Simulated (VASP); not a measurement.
Input of a VASP 6.6.1 run:

Contents of INCAR:

```
PREC     = Accurate       # precision mode
ENCUT    = 520            # plane-wave cutoff, eV
EDIFF    = 1E-6           # SCF threshold, eV
ISMEAR   = 0              # smearing method
SIGMA    = 0.05           # smearing width, eV
LREAL    = Auto         
LASPH    = True           # aspherical terms in the spheres
NELM     = 200            # most SCF steps
ALGO     = Normal         # electronic algorithm
ISIF     = 2              # what is computed and relaxed
LWAVE    = False          # write WAVECAR
LCHARG   = True           # write CHGCAR
ISPIN    = 2              # spin polarisation
MAGMOM   = 0 0 0 0 0 0 0 0.2 0 0.2 0.2 0 0 0 0 0 0 0 0 0 0 0 0 0 0 0 0 0 0 0 0 0.2 0 0.2 0.2 0 0 0 0 0 0 0 0 0 0 0 0 0 0.42 # initial moments
LORBIT   = 11             # projections on sites
GGA      = PE             # functional
LVHAR    = True         
NBANDS   = 130            # bands
GGA_COMPAT= False        
KPAR     = 2            
NCORE    = 2
```

KPOINTS

```
regular mesh
0
Gamma
  2 2 2
```

The input POSCAR:

```
B24HN24
1.0
   -3.8309090000      2.2117770000     -4.2268550000
    3.8309090000     -2.2117770000     -4.2268550000
   -3.8309090000     -6.6353300000      4.2268550000
B N H
24 24 1
Direct
    0.6654788631      0.3323843039     -0.0017057610
    0.1659931097      0.8331415677     -0.0009639132
    0.8327500177      0.0002305373      0.8324689550
    0.3330010127      0.5004761294      0.8329936074
   -0.0000796787      0.6668168063      0.6671637117
    0.4996919374      0.1668210618      0.6664310587
    0.1659814005      0.3341040454      0.4997543463
    0.6659321266      0.8327415766      0.4988217899
    0.3314644833      0.0006462138      0.3327205995
    0.8312405460      0.5010450003      0.3327322780
    0.4998233995      0.6666878193      0.1666392905
   -0.0010577231      0.1670856083      0.1656978403
    0.5820058777      0.9176526972     -0.0023692452
    0.0827782219      0.4168573347     -0.0006407129
    0.7491995159      0.5837524953      0.8328101008
    0.2491019604      0.0836596942      0.8326179492
    0.9171061909      0.2527283297      0.6678108113
    0.4161380633      0.7501930728      0.6660648161
    0.0852570017      0.9186578183      0.5006769928
    0.5822852587      0.4158360583      0.5003680358
    0.2497849214      0.5824158086      0.3327264536
    0.7497680393      0.0863185179      0.3327224391
    0.4146500224      0.2482259051      0.1650732261
    0.9172598052      0.7507187393      0.1647527231
    0.8532468296      0.5207883083     -0.0008010100
    0.3524113668      0.0197986110     -0.0014350035
    0.0202131811      0.1877623047      0.8329590254
    0.5199752617      0.6875163172      0.8324823358
    0.1867698364      0.8542908359      0.6662360852
    0.6865625422      0.3539376540      0.6668717396
    0.3532371070      0.5205066735      0.4996323943
    0.8554290132      0.0251163550      0.5015218932
    0.5194061207      0.1872549288      0.3327238843
    0.0228783739      0.6873497783      0.3327185409
    0.6866319983      0.8563341185      0.1639265438
    0.1863273675      0.3536087492      0.1658097721
    0.7699772626      0.1042586093     -0.0014420119
    0.2693062165      0.6039583867     -0.0010689633
    0.9367017850      0.7710426091      0.8331001879
    0.4363291110      0.2706809552      0.8323599147
    0.1041532833      0.4384230978      0.6668966647
    0.6031157578      0.9377384598      0.6665298764
    0.2703356911      0.1051026756      0.4998609066
    0.7701749460      0.6013001902      0.5026954321
    0.4312119088      0.7712400484      0.3327237580
    0.9370483466      0.2709101184      0.3327246672
    0.6002089842      0.4313575306      0.1627682671
    0.1031912807      0.9379866434      0.1655955395
    0.7384412009      0.7399634348      0.3326622127
```

Potentials or basis: VASP PAW PBE potentials, release 64 (B, N, H).

Launch:

```bash
$ cat potpaw_PBE.64/B/POTCAR potpaw_PBE.64/N/POTCAR potpaw_PBE.64/H/POTCAR > POTCAR
$ mpirun -np 4 vasp_std > vasp.out
```

Problem. What does it give for the site moments?

Solution. B +0.00, -0.00, +0.02 (each value once); N +0.00, +0.03, +0.01, +0.04 (each value once); H +0.33 μB.

Problem. What does it give for the pressure?

Solution. 3.5 GPa.

Problem. Estimate the largest force.

Solution. 0.020 eV/Å.

Stress tensor (GPa, compression positive):
```
 3.61 -0.02  0.03
-0.02  3.59 -0.02
 0.03 -0.02  3.33
```

Caveat: the k points lie up to 0.55 Å⁻¹ apart.

Time and hardware: the PBE single point behind this (49 atoms in its input) needed 6.7 min (wall time) on 4 MPI ranks of Intel Xeon Platinum 8488C (Sapphire Rapids). The host was shared, so the time is rough.
